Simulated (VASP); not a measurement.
Set up this calculation in VASP 6.6.1, as the native input.

```yaml
Task: single point
Functional: PBE
Potentials_or_basis: VASP PAW PBE potentials, release 64 (Zn, Se)
Cutoff: 500 eV
k_mesh: 4 × 4 × 4
Occupations: gaussian, width 0.01 eV
Spin: no spin polarisation
Dipole_correction: no
Further_INCAR_settings: ALGO = Normal; EDIFF = 1e-06; NBANDS = 16
```

The structure of ZnSe lies in POSCAR:

```
ZnSe
1.0
    0.0000000000      2.8338000000      2.8338000000
    2.8338000000      0.0000000000      2.8338000000
    2.8338000000      2.8338000000      0.0000000000
Zn Se
1 1
Direct
   -0.0023670268      0.0203915709     -0.0102099491
    0.2443075620      0.2708448644      0.2422183535
```

The input as run:

INCAR

```
SYSTEM = ZnSe
PREC = Accurate ; ENCUT = 500
EDIFF = 1E-6 ; ISMEAR = 0
SIGMA = 0.01 ; LREAL = .False.
LASPH = .True. ; NELM = 120
ALGO = Normal ; ISIF = 2
LWAVE = .False. ; LCHARG = .False.
GGA = PE ; NBANDS = 16
GGA_COMPAT = .False.
```

KPOINTS

```
regular mesh
0
Gamma
  4 4 4
  0 0 0
```

Potentials or basis: VASP PAW PBE potentials, release 64 (Zn, Se).

The run is started by

```bash
$ cat potpaw_PBE.64/Zn/POTCAR potpaw_PBE.64/Se/POTCAR > POTCAR
$ mpirun -np 1 vasp_std > vasp.out
```

Results of the run:

```json
{
  "Pressure": "2.7 GPa",
  "Largest force": "0.066 eV/Å",
  "Band gap on the k mesh": "1.26 eV"
}
```

Caveat: the k points lie up to 0.48 Å⁻¹ apart.

Wall time 32 s on 1 thread of Intel Xeon 8259CL, on a shared host, peak memory 0.17 GiB.
